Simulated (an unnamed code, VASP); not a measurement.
**One calculation of RbBr, two programs**

The input INCAR:

```
PREC = Accurate
ENCUT = 520
EDIFF = 1E-6
ISMEAR = -1
SIGMA = 0.02
LREAL = F
LASPH = T
NELM = 80
ALGO = Normal
ISIF = 2
LWAVE = F
LCHARG = F
GGA = PE
NBANDS = 15
```

Contents of KPOINTS:

```
Automatic mesh
0
Gamma
  6 6 6
```

POSCAR

```
RbBr
1.0
    0.0000000000      3.5982209037      3.5982209037
    3.5982209037      0.0000000000      3.5982209037
    3.5982209037      3.5982209037      0.0000000000
Rb Br
1 1
Direct
    0.0000000000      0.0000000000      0.0000000000
    0.5000000000      0.5000000000      0.5000000000
```

Input for the unnamed code:

```yaml
crystal:
  lattice:
    - [0.0, 3.5982209037, 3.5982209037]
    - [3.5982209037, 0.0, 3.5982209037]
    - [3.5982209037, 3.5982209037, 0.0]
  atoms:
    - { symbol: Rb, position: [0.0, 0.0, 0.0] }
    - { symbol: Br, position: [0.5, 0.5, 0.5] }
kpoints:
  mp_grid: { grid: [6, 6, 6] }
  band_path:
    path:
      - [0.0, 0.0, 0.0]
      - [0.5, 0.0, 0.5]
      - [0.625, 0.25, 0.625]
      - [0.375, 0.375, 0.75]
      - [0.5, 0.5, 0.5]
      - [0.5, 0.25, 0.75]
    npoints: 1
hamiltonian:
  xc: pbe
scf:
  occupations: { method: fermi_dirac, width: 0.02 }
  n_extra_bands: 4
output:
  forces: true
  stress: true
  eigenvalues: true
```

Change from the starting cell: hydrostatic strain +4.0%.

Alike in both runs: task single point; functional PBE; k mesh 6 × 6 × 6; occupations fermi-dirac, width 0.02 eV; no spin polarisation.

|  | VASP | unnamed code |
| --- | --- | --- |
| version | VASP 6.6.1 | unnamed code |
| potentials or method | VASP PAW PBE potentials, release 64 (Rb_sv, Br) | plane waves, PAW |
| plane-wave cutoff (eV) | 520 | 420 |
| valence electrons in the cell | 16 | 16 |

|  | VASP | unnamed code | unnamed code less VASP |
| --- | --- | --- | --- |
| gap on the k mesh at the Fermi level (eV) | 4.02 | 4.02 | +0.001 |
| pressure (GPa) | -0.7 | -0.7 | -0.01 |
